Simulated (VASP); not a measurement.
TiO2: single point with PBE+U

TiO2:

```
Ti O
1.0
     2.67012   -2.67019   -0.01992
     2.67012    2.67019   -0.01992
    -2.63390    0.00000    4.85686
Ti O
2 4
Direct
  0.12501 0.87499 0.25000
  0.87499 0.12501 0.75000
  0.33329 0.08331 0.66659
  0.66671 0.91669 0.33341
  0.91669 0.66671 0.83341
  0.08331 0.33329 0.16659
```

This cell differs from its parent crystal: atoms shifted along a free coordinate.

```json
{
 "Program": "VASP 6.6.1",
 "Task": "single point",
 "Functional": "PBE",
 "Potentials or basis": "VASP PAW PBE potentials, release 64 (Ti_sv, O)",
 "Cutoff": "520 eV",
 "k mesh": "6 × 6 × 6",
 "Occupations": "gaussian, width 0.05 eV",
 "Spin": "no spin polarisation",
 "Hubbard terms": "Ti d U = 4.0 eV"
}
```

```yaml
Pressure: 10.2 GPa
Largest_force: 0.128 eV/Å
Band_gap_on_the_k_mesh: 2.69 eV (least direct gap 3.04 eV)
```

Forces on the atoms (eV/Å):
```
Ti   0.000  0.000  0.000
Ti   0.000  0.000  0.000
O   -0.001  0.000 -0.128
O    0.001  0.000  0.128
O    0.001  0.000  0.128
O   -0.001  0.000 -0.128
```

Stress tensor (GPa, compression positive):
```
12.27  0.00 -0.05
 0.00 12.27  0.00
-0.05  0.00  6.04
```

Levels at points of the mesh, in eV from the valence-band top:
| k point | band 20 | band 21 | band 22 | band 23 | band 24 | band 25 | band 26 | band 27 | band 28 | band 29 |
| --- | --- | --- | --- | --- | --- | --- | --- | --- | --- | --- |
| (0.00, 0.00, 0.00) | -0.83 | -0.80 | -0.80 | -0.44 | -0.44 | 2.69 | 3.40 | 4.40 | 4.40 | 4.47 |
| (0.50, 0.00, 0.00) | -1.93 | -1.83 | -0.95 | -0.93 | -0.70 | 3.79 | 3.96 | 4.01 | 4.14 | 4.72 |
| (0.50, 0.50, 0.00) | -2.56 | -2.06 | -2.06 | 0.00 | 0.00 | 3.82 | 3.82 | 4.25 | 4.25 | 5.37 |
| (0.00, 0.00, 0.50) | -1.42 | -1.32 | -1.32 | -0.14 | -0.14 | 3.03 | 3.03 | 4.30 | 4.30 | 4.58 |
| (0.50, 0.00, 0.50) | -1.93 | -1.83 | -0.95 | -0.93 | -0.70 | 3.79 | 3.96 | 4.01 | 4.14 | 4.72 |
| (0.50, 0.50, 0.50) | -2.56 | -2.06 | -2.06 | 0.00 | 0.00 | 3.82 | 3.82 | 4.25 | 4.25 | 5.37 |

Eigenvalues of the final occupation matrices:
| site | spin | trace | eigenvalues |
| --- | --- | --- | --- |
| site 1 d | 1 | 0.81 | 0.10 0.10 0.11 0.24 0.26 |
| site 1 d | 2 | 0.81 | 0.10 0.10 0.11 0.24 0.26 |
| site 2 d | 1 | 0.81 | 0.10 0.10 0.11 0.24 0.26 |
| site 2 d | 2 | 0.81 | 0.10 0.10 0.11 0.24 0.26 |

Wall time 2.5 min on 1 thread of Intel Xeon 8481C (shared host), peak memory 0.25 GiB.

Caveat: the cell differs from its parent crystal (atoms shifted along a free coordinate); the stress differs along the axes, from 6 to 12 GPa. A k mesh can miss the band edges.
